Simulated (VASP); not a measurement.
# SnO (P4/nmm) in VASP: further runs

The runs below take SnO through single point, with LDA.

Program: VASP 6.6.1. These are calculated values, not measurements. Logs are shortened: lines on timing, memory, paths and dates and some standing lists are left out, and cuts for length are marked.

**1. The cell of the first run**

It takes space group P4/nmm (No. 129, tetragonal). The conventional cell has a = 3.822 Å, b = 3.822 Å, c = 4.540 Å, α = 90.00°, β = 90.00°, γ = 90.00°. Sn (site symmetry 4mm) has 4 O at 2.21 Å within 2.9 Å. Within 2.9 Å of O (site symmetry -4m2) lie 4 Sn at 2.21 Å and 4 O at 2.70 Å.

**2. Single point, LDA**

Input file INCAR:

```
SYSTEM = SnO
PREC = Accurate ; ENCUT = 1340
EDIFF = 1E-6 ; ISMEAR = 0
SIGMA = 0.15 ; LREAL = .FALSE.
LASPH = .TRUE. ; NELM = 120
ALGO = Normal ; ISIF = 2
LWAVE = .FALSE. ; LCHARG = .FALSE.
NBANDS = 28 ; GGA_COMPAT = .FALSE.
```

Input file KPOINTS:

```
Automatic mesh
0
G
  10 10 8
  0 0 0
```

Input file POSCAR:

```
SnO
1.0
    3.8222000000      0.0000000000      0.0000000000
    0.0000000000      3.8222000000      0.0000000000
    0.0000000000      0.0000000000      4.5398000000
Sn O
2 2
Direct
    0.0000000000      0.5000000000      0.2455950842
    0.5000000000      0.0000000000      0.7544049158
    0.0000000000      0.0000000000      0.0000000000
    0.5000000000      0.5000000000      0.0000000000
```

Potentials or basis: VASP PAW LDA potentials, release 64 (Sn_d, O_h).

Launch:

```
$ cat potpaw_LDA.64/Sn_d/POTCAR potpaw_LDA.64/O_h/POTCAR > POTCAR
$ mpirun -np 1 vasp_std > vasp.out
```

OUTCAR:

```text
SYSTEM = SnO
   PREC = Accurate
   ENCUT = 1340
   EDIFF = 1E-6
   ISMEAR = 0
   LREAL = .FALSE.
   LASPH = .TRUE.
   NELM = 120
   ISIF = 2

 ion  position               nearest neighbor table
   1  0.000  0.500  0.246-   3 2.21   4 2.21   3 2.21   4 2.21   2 3.50   2 3.50   2 3.50   2 3.50
                             2 3.56   2 3.56   2 3.56   2 3.56
   2  0.500  0.000  0.754-   3 2.21   4 2.21   4 2.21   3 2.21   1 3.50   1 3.50   1 3.50   1 3.50
                             1 3.56   1 3.56   1 3.56   1 3.56
   3  0.000  0.000  0.000-   1 2.21   2 2.21   1 2.21   2 2.21
   4  0.500  0.500  0.000-   1 2.21   2 2.21   2 2.21   1 2.21

  LATTYP: Found a simple tetragonal cell.
 ALAT       =     3.8222000000
 C/A-ratio  =     1.1877452776

  Lattice vectors:

 A1 = (   3.8222000000,   0.0000000000,   0.0000000000)
 A2 = (   0.0000000000,   3.8222000000,   0.0000000000)
 A3 = (   0.0000000000,   0.0000000000,   4.5398000000)

Analysis of symmetry for initial positions (statically):
=====================================================================
 Subroutine PRICEL returns:
 Original cell was already a primitive cell.

 Routine SETGRP: Setting up the symmetry group for a
 simple tetragonal supercell.

 Subroutine GETGRP returns: Found 16 space group operations
 (whereof  8 operations were pure point group operations)
 out of a pool of 16 trial point group operations.

The static configuration has the point symmetry D_2d.
 The point group associated with its full space group is D_4h.

Analysis of symmetry for dynamics (positions and initial velocities):
=====================================================================
 Subroutine PRICEL returns:
 Original cell was already a primitive cell.

 Routine SETGRP: Setting up the symmetry group for a
 simple tetragonal supercell.

 Subroutine GETGRP returns: Found 16 space group operations
 (whereof  8 operations were pure point group operations)
 out of a pool of 16 trial point group operations.

The dynamic configuration has the point symmetry D_2d.
 The point group associated with its full space group is D_4h.

 Subroutine INISYM returns: Found 16 space group operations
 (whereof  8 operations are pure point group operations),
 and found     1 'primitive' translations

----------------------------------------------------------------------------------------

                                     Primitive cell

  volume of cell :      66.3229

  direct lattice vectors                    reciprocal lattice vectors
     3.822200000  0.000000000  0.000000000     0.261629428  0.000000000  0.000000000
     0.000000000  3.822200000  0.000000000     0.000000000  0.261629428  0.000000000
     0.000000000  0.000000000  4.539800000     0.000000000  0.000000000  0.220274021

  length of vectors
     3.822200000  3.822200000  4.539800000     0.261629428  0.261629428  0.220274021

  position of ions in fractional coordinates (direct lattice)
     0.000000000  0.500000000  0.245595084
     0.500000000  0.000000000  0.754404916
     0.000000000  0.000000000  0.000000000
     0.500000000  0.500000000  0.000000000

  ion indices of the primitive-cell ions
   primitive index   ion index
                 1           1
                 2           2
                 3           3
                 4           4

----------------------------------------------------------------------------------------

 KPOINTS: Automatic mesh

Automatic generation of k-mesh.
 Grid dimensions read from file:
 generate k-points for:   10   10    8

 Generating k-lattice:

  Cartesian coordinates                     Fractional coordinates (reciprocal lattice)
     0.026162943  0.000000000  0.000000000     0.100000000  0.000000000  0.000000000
     0.000000000  0.026162943  0.000000000     0.000000000  0.100000000  0.000000000
     0.000000000  0.000000000  0.027534253     0.000000000  0.000000000  0.125000000

  Length of vectors
     0.026162943  0.026162943  0.027534253

  Shift w.r.t. Gamma in fractional coordinates (k-lattice)
     0.000000000  0.000000000  0.000000000

 Subroutine IBZKPT returns following result:
 ===========================================

 Found    105 irreducible k-points:

 Following reciprocal coordinates:
            Coordinates               Weight
  0.000000  0.000000  0.000000      1.000000
  0.100000  0.000000  0.000000      4.000000
  0.200000  0.000000  0.000000      4.000000
  0.300000  0.000000  0.000000      4.000000
  0.400000  0.000000  0.000000      4.000000
  0.500000  0.000000  0.000000      2.000000
[... 16 lines left out ...]
  0.100000  0.000000  0.125000      8.000000
  0.200000  0.000000  0.125000      8.000000
 [... further k-points ...]
   k-points           NKPTS =    105   k-points in BZ     NKDIM =    105   number of bands    NBANDS=     28
   number of dos      NEDOS =    301   number of ions     NIONS =      4
   total plane-waves  NPLWV = 124416
   dimension x,y,z NGX =    48 NGY =   48 NGZ =   54
   dimension x,y,z NGXF=    96 NGYF=   96 NGZF=  108
   ions per type =               2   2
   NGX,Y,Z   is equivalent  to a cutoff of  20.88, 20.88, 19.77 a.u.
   NGXF,Y,Z  is equivalent  to a cutoff of  41.76, 41.76, 39.55 a.u.
 SYSTEM =  SnO
   PREC   = accura    normal or accurate (medium, high low for compatibility)
   ISTART =      0    job   : 0-new  1-cont  2-samecut
   ICHARG =      2    charge: 1-file 2-atom 10-const
   ISPIN  =      1    spin polarized calculation?
   LNONCOLLINEAR =      F non collinear calculations
   LSORBIT =      F    spin-orbit coupling
   LASPH  =      T    aspherical Exc in radial PAW
   ENCUT  = 1340.0 eV  98.49 Ry    9.92 a.u.  11.41 11.41 13.55*2*pi/ulx,y,z
   NELM   =    120;   NELMIN=  2; NELMDL= -5     # of ELM steps
   EDIFF  = 0.1E-05   stopping-criterion for ELM
   LREAL  =      F    real-space projection
   EDIFFG = 0.1E-04   stopping-criterion for IOM
   NSW    =      0    number of steps for IOM
   IBRION =     -1    ionic relax: 0-MD 1-quasi-New 2-CG
   NFREE  =      0    steps in history (QN), initial steepest desc. (CG)
   ISIF   =      2    stress and relaxation
   ISYM   =      2    0-nonsym 1-usesym 2-fastsym
   POTIM  = 0.5000    time-step for ionic-motion
   TEBEG  =    0.0;   TEEND  =   0.0 temperature during run
   PSTRESS=    0.0 pullay stress
   NELECT =      40.0000    total number of electrons
   NUPDOWN=      -1.0000    fix difference up-down
   EMIN   =  10.00;   EMAX   =-10.00  energy-range for DOS
   EFERMI =   0.00;   METHOD = LEGACY
   ISMEAR =     0;   SIGMA  =   0.15  broadening in eV -4-tet -1-fermi 0-gaus
   EFERMI_NEDOS =   21; number of points for ismear=-14 and -15
   IALGO  =     38    algorithm
   IMIX   =      4    mixing-type and parameters
     AMIX     =   0.40;   BMIX     =  1.00
     AMIX_MAG =   1.60;   BMIX_MAG =  1.00
  volume/ion in A,a.u.               =      16.58       111.89
  Fermi-wavevector in a.u.,A,eV,Ry     =   1.383164  2.613801 26.029883  1.913142
  Thomas-Fermi vector in A             =   2.507787
   LORBIT       =      0    0 simple, 1 ext, 2 COOP (PROOUT), +10 PAW based schemes
   GGA     = CA    functional components
   LHFCALC =     F    Hartree Fock is set to
   AEXX    =    0.0000 exact exchange contribution
   IVDW    =     0    specifies the selected vdW correction
   LEPSILON=     F    determine dielectric tensor
   LRPA    =     F    only Hartree local field effects (RPA)
 non-spin polarized calculation
 Gauss-broadening in eV      SIGMA  =   0.15
  energy-cutoff  :     1340.00
  volume of cell :       66.32
 maximum number of plane-waves:      7421
 NGX is ok and might be reduce to    48

 number of electron      40.0000003 magnetization

 Free energy of the ion-electron system (eV)
  ---------------------------------------------------
  ext. energy  EPLUGINS =         0.00000000
  ---------------------------------------------------
  free energy    TOTEN  =       -25.73166022 eV

  energy without entropy =      -25.73043911  energy(sigma->0) =      -25.73104967

 E-fermi :   7.7204     XC(G=0): -10.9829

 val. band max:        7.6162244912   @ k =   0.5000   0.5000   0.0000
 cond. band min:       7.8966072195   @ k =   0.5000   0.5000   0.1250
 fundamental gap:      0.2803827283
 Fermi energy:         7.7204074329

 k-point     1 :       0.0000    0.0000    0.0000
  band No.  band energies     occupation
      1     -14.2333      2.00000
      2     -13.7741      2.00000
      3     -13.7741      2.00000
      4     -13.7359      2.00000
      5     -13.7165      2.00000
      6     -13.7055      2.00000
[... 20 lines left out ...]
     27      14.4997      0.00000
     28      14.7521      0.00000

 k-point     2 :       0.1000    0.0000    0.0000
  band No.  band energies     occupation
      1     -14.2266      2.00000
      2     -13.7710      2.00000
      3     -13.7705      2.00000
      4     -13.7362      2.00000
      5     -13.7121      2.00000
      6     -13.7057      2.00000
[... 20 lines left out ...]
     27      14.5967      0.00000
     28      15.5291      0.00000

 k-point     3 :       0.2000    0.0000    0.0000
  band No.  band energies     occupation
      1     -14.2072      2.00000
      2     -13.7996      2.00000
      3     -13.7619      2.00000
      4     -13.7603      2.00000
      5     -13.7104      2.00000
      6     -13.7060      2.00000
[... 20 lines left out ...]
     27      14.7468      0.00000
     28      17.0685      0.00000

 k-point     4 :       0.3000    0.0000    0.0000
  band No.  band energies     occupation
      1     -14.1769      2.00000
      2     -13.9048      2.00000
      3     -13.7477      2.00000
      4     -13.7451      2.00000
      5     -13.7059      2.00000
      6     -13.7045      2.00000
[... 20 lines left out ...]
     27      15.0103      0.00000
     28      18.0348      0.00000

 k-point     5 :       0.4000    0.0000    0.0000
  band No.  band energies     occupation
      1     -14.1347      2.00000
      2     -14.0005      2.00000
      3     -13.7312      2.00000
      4     -13.7276      2.00000
      5     -13.7066      2.00000
      6     -13.7059      2.00000
[... 20 lines left out ...]
     27      15.3756      0.00000
     28      16.8586      0.00000

 k-point     6 :       0.5000    0.0000    0.0000
  band No.  band energies     occupation
      1     -14.0771      2.00000
      2     -14.0771      2.00000
      3     -13.7160      2.00000
      4     -13.7160      2.00000
      5     -13.7129      2.00000
      6     -13.7129      2.00000
[... 463 lines left out ...]
      5     -13.6830      2.00000
      6     -13.6830      2.00000
[... 20 lines left out ...]
     27      15.8400      0.00000
     28      15.8400      0.00000

 k-point    22 :       0.0000    0.0000    0.1250
  band No.  band energies     occupation
      1     -14.2291      2.00000
      2     -13.7694      2.00000
      3     -13.7694      2.00000
      4     -13.7401      2.00000
      5     -13.7142      2.00000
      6     -13.7025      2.00000
[... 20 lines left out ...]
     27      14.5381      0.00000
     28      14.8982      0.00000

 k-point    23 :       0.1000    0.0000    0.1250
  band No.  band energies     occupation
      1     -14.2227      2.00000
      2     -13.7691      2.00000
      3     -13.7672      2.00000
      4     -13.7390      2.00000
      5     -13.7118      2.00000
      6     -13.7020      2.00000
[... 20 lines left out ...]
     27      14.7154      0.00000
     28      15.6223      0.00000

 k-point    24 :       0.2000    0.0000    0.1250
  band No.  band energies     occupation
      1     -14.2047      2.00000
      2     -13.8124      2.00000
      3     -13.7609      2.00000
      4     -13.7509      2.00000
      5     -13.7134      2.00000
      6     -13.7007      2.00000
[... 20 lines left out ...]
     27      14.9807      0.00000
     28      17.0642      0.00000

 [... further k-points ...]

------------------------ aborting loop because EDIFF is reached ----------------------------------------

  FORCE on cell =-STRESS in cart. coord.  units (eV):
  Direction    XX          YY          ZZ          XY          YZ          ZX
  --------------------------------------------------------------------------------------
  -------------------------------------------------------------------------------------
  Total       -0.7319962     -0.7319962      0.5987056      0.0000000     -0.0000000      0.0000000
  in kB      -17.6829979    -17.6829979     14.4630655      0.0000000     -0.0000000      0.0000000
  external PRESSURE =      -6.9676434 kB  Pullay stress =       0.0000000 kB

 VOLUME and BASIS-vectors are now :
 -----------------------------------------------------------------------------
  energy-cutoff  :     1340.00
  volume of cell :       66.32
      direct lattice vectors                 reciprocal lattice vectors
     3.822200000  0.000000000  0.000000000     0.261629428  0.000000000  0.000000000
     0.000000000  3.822200000  0.000000000     0.000000000  0.261629428  0.000000000
     0.000000000  0.000000000  4.539800000     0.000000000  0.000000000  0.220274021

 POSITION                                       TOTAL-FORCE (eV/Angst)
 -----------------------------------------------------------------------------------
      0.00000      1.91110      1.11495        -0.000000      0.000000      0.218996
      1.91110      0.00000      3.42485         0.000000      0.000000     -0.218996
      0.00000      0.00000      0.00000        -0.000000      0.000000     -0.000000
      1.91110      1.91110      0.00000         0.000000      0.000000     -0.000000
 -----------------------------------------------------------------------------------
    total drift:                                0.000000      0.000000     -0.000000

  FREE ENERGIE OF THE ION-ELECTRON SYSTEM (eV)
  ---------------------------------------------------
  free  energy   TOTEN  =       -25.7316602210 eV

  energy  without entropy=      -25.7304391097  energy(sigma->0) =      -25.73104967
```

Run time: 6.8 min. Hardware: 1 thread of Intel Xeon 6975P-C (Granite Rapids), shared host; peak memory 0.76 GiB.

Results:

| Quantity | Value |
| --- | --- |
| Free energy | -25.7317 eV |
| Pressure | -0.7 GPa |
| Largest force | 0.219 eV/Å |
| Band gap on the k mesh | 0.01 eV (least direct gap 1.69 eV) |

Forces on the atoms (eV/Å):
```
Sn   0.000  0.000  0.219
Sn   0.000  0.000 -0.219
O    0.000  0.000  0.000
O    0.000  0.000  0.000
```

Caveat: the smearing spreads over this small gap; semilocal functionals underestimate gaps, and a narrow one can read as zero; spin-orbit coupling is left out, which moves the levels of the heavy elements. A k mesh can miss the band edges.

(Continued in part 2 of 2.)

The gap in the log of VASP goes by the Fermi energy; the results here count the filled bands.